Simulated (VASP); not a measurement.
A run of VASP 6.6.1 is set up as follows.

Contents of INCAR:

```
PREC = Accurate
ENCUT = 600
EDIFF = 1E-7
ISMEAR = 0
SIGMA = 0.15
LREAL = False
LASPH = True
NELM = 120
ALGO = Normal
ISIF = 3
LWAVE = False
LCHARG = False
GGA = PE
IBRION = 2
NSW = 36
EDIFFG = -0.08
GGA_COMPAT = False
NELMIN = 4
```

The input KPOINTS:

```
regular mesh
0
Gamma
  3 3 3
```

Contents of POSCAR:

```
Na3AlO3
1.0
    5.4133159600      0.0000000000      0.0000000000
   -2.7066579800      4.6880691400      0.0000000000
    0.0000000000      0.0000000000      4.0868161800
Na Al O
3 1 3
Direct
    0.5000000000      0.0000000000      0.0000000000
    0.0000000000      0.5000000000      0.0000000000
    0.5000000000      0.5000000000      0.0000000000
    0.0000000000      0.0000000000      0.0000000000
    0.0000000000      0.0000000000      0.5000000000
    0.3333333300      0.6666666700      0.5000000000
    0.6666666700      0.3333333300      0.5000000000
```

Potentials or basis: VASP PAW PBE potentials, release 64 (Na_pv, Al, O).

Launch:

```bash
$ cat potpaw_PBE.64/Na_pv/POTCAR potpaw_PBE.64/Al/POTCAR potpaw_PBE.64/O/POTCAR > POTCAR
$ mpirun -np 1 vasp_std > vasp.out
```

What does it give for the relaxed volume?

16.82 Å³/atom.

What does it give for the band gap on the k mesh?

Zero (filled and empty bands touch).

Final structure:
```xyz
7
Lattice="6.4311 0.0000 0.0000 -3.2155 5.5695 0.0000 0.0000 0.0000 3.2864" Properties=species:S:1:pos:R:3 pbc="T T T"
Na    3.2155    0.0000    0.0000
Na   -1.6078    2.7847    0.0000
Na    1.6078    2.7847    0.0000
Al    0.0000    0.0000    0.0000
O     0.0000    0.0000    1.6432
O     0.0000    3.7130    1.6432
O     3.2155    1.8565    1.6432
```

Caveat: the k points lie up to 0.64 Å⁻¹ apart in the final cell; semilocal functionals underestimate gaps, and a narrow one can read as zero; a cell axis changed by over 15 % at a fixed basis, so the end point is rough.

Timing: the PBE cell relaxation behind this (7 atoms in its input) took 3 min on one MPI rank of Intel Xeon 8481C. The host was shared with other jobs, which can slow a run.
